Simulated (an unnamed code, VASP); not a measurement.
## Zr2N: VASP beside the unnamed code

The input POSCAR:

```
Zr2N
1.0
    5.4214205503      0.0000000000      0.0000000000
    0.0000000000      5.4214205503      0.0000000000
    0.0000000000      0.0000000000      3.3057709620
Zr N
4 2
Direct
    0.2962251414      0.2962251414      0.0000000000
    0.7037748586      0.7037748586      0.0000000000
    0.7962251414      0.2037748586      0.5000000000
    0.2037748586      0.7962251414      0.5000000000
    0.0000000000      0.0000000000      0.0000000000
    0.5000000000      0.5000000000      0.5000000000
```

Contents of INCAR.step1:

```
ALGO     = Normal         # electronic algorithm
EDIFF    = 1E-4           # SCF threshold, eV
ENCUT    = 520            # plane-wave cutoff, eV
GGA      = PE             # functional
ISMEAR   = 0              # smearing method
LASPH    = True           # aspherical terms in the spheres
LCHARG   = False          # write CHGCAR
LREAL    = False          # projectors in reciprocal space
LWAVE    = True           # write WAVECAR
NBANDS   = 38             # bands
NELM     = 80             # most SCF steps
PREC     = Accurate       # precision mode
SIGMA    = 0.1            # smearing width, eV
```

File INCAR.step2:

```
ALGO     = Normal         # electronic algorithm
EDIFF    = 1E-6           # SCF threshold, eV
ENCUT    = 520            # plane-wave cutoff, eV
ISIF     = 2              # what is computed and relaxed
ISMEAR   = 0              # smearing method
ISTART   = 1            
LASPH    = True           # aspherical terms in the spheres
LCHARG   = True           # write CHGCAR
LELF     = True           # ELF
LMIXTAU  = True         
LREAL    = False          # projectors in reciprocal space
LVHAR    = True         
LWAVE    = False          # write WAVECAR
METAGGA  = R2SCAN         # meta-GGA
NBANDS   = 38             # bands
NELM     = 80             # most SCF steps
PREC     = Accurate       # precision mode
SIGMA    = 0.1            # smearing width, eV
```

KPOINTS

```
k-points
0
Gamma
  8 8 12
```

Input for the unnamed code:

```yaml
crystal:
  lattice:
    - [5.4214205503, 0.0, 0.0]
    - [0.0, 5.4214205503, 0.0]
    - [0.0, 0.0, 3.305770962]
  atoms:
    - { symbol: Zr, position: [0.2962251414, 0.2962251414, 0.0] }
    - { symbol: Zr, position: [0.7037748586, 0.7037748586, 0.0] }
    - { symbol: Zr, position: [0.7962251414, 0.2037748586, 0.5] }
    - { symbol: Zr, position: [0.2037748586, 0.7962251414, 0.5] }
    - { symbol: "N", position: [0.0, 0.0, 0.0] }
    - { symbol: "N", position: [0.5, 0.5, 0.5] }
basis:
  ecutwfc: 500
kpoints:
  mp_grid: { grid: [8, 8, 12] }
  band_path:
    path:
      - [[0.0, 0.0, 0.0], [0.0, 0.5, 0.0], [0.5, 0.5, 0.0], [0.0, 0.0, 0.0], [0.0, 0.0, 0.5], [0.0, 0.5, 0.5], [0.5, 0.5, 0.5], [0.0, 0.0, 0.5]]
      - [[0.0, 0.5, 0.0], [0.0, 0.5, 0.5]]
      - [[0.5, 0.5, 0.0], [0.5, 0.5, 0.5]]
    npoints: 14
hamiltonian:
  xc: r2scan
scf:
  occupations: { method: gaussian, width: 0.1 }
  n_extra_bands: 15
output:
  forces: true
  stress: true
  eigenvalues: true
  populations: true
  dos: { projected: true, de: 0.02, nscf_kmesh: { grid: [10, 10, 15] } }
  bader: true
  write_density: true
  write_potential: true
  elf: true
  volumetric_format: npy
```

Alike in both runs: task single point; functional r2SCAN; k mesh 8 × 8 × 12; occupations gaussian, width 0.1 eV; no spin polarisation.

|  | VASP | unnamed code |
| --- | --- | --- |
| version | VASP 6.6.1 | unnamed code |
| potentials or method | VASP PAW PBE potentials, release 64 (Zr_sv, N) | scalar-relativistic, plane waves, PAW |
| plane-wave cutoff (eV) | 520 | 500 |
| valence electrons in the cell | 58 | 58 |

|  | VASP | unnamed code | unnamed code less VASP |
| --- | --- | --- | --- |
| gap on the k mesh at the Fermi level (eV) | none | none | - |
| pressure (GPa) | -0.5 | -0.6 | -0.14 |
| traceless stress, the component that is largest in VASP (GPa) | 0.12 | 0.11 | -0.016 |
| rms of the force components (eV/Å) | 0.015 | 0.018 | +0.0025 |

VASP's potentials were made for PBE, not for r2SCAN. Atom by atom the forces differ by 0.002 eV/Å (rms over components). A gap of «none» marks a metal or a gap that the smearing closes. With one functional, cell and mesh, what is left measures potentials, basis and numerics.

Time and hardware:

|  | VASP | unnamed code |
| --- | --- | --- |
| wall time | not given | 83 s |
| run on | 1 core | 1 thread |
| processor | Intel Xeon 8259CL | AMD EPYC 9R45 (Zen 5) |
| launch command | `mpirun -np 1 vasp_std > vasp.out` | `dft run input.yaml --threads 1 --pin off --max-ram 2560MiB --backend cpu --events-out ev --progress --plain --runs-dir out` |

Each run was timed once on a shared host, so it is rough. A run may also have computed things that aren't shown. The unnamed code was a development build.
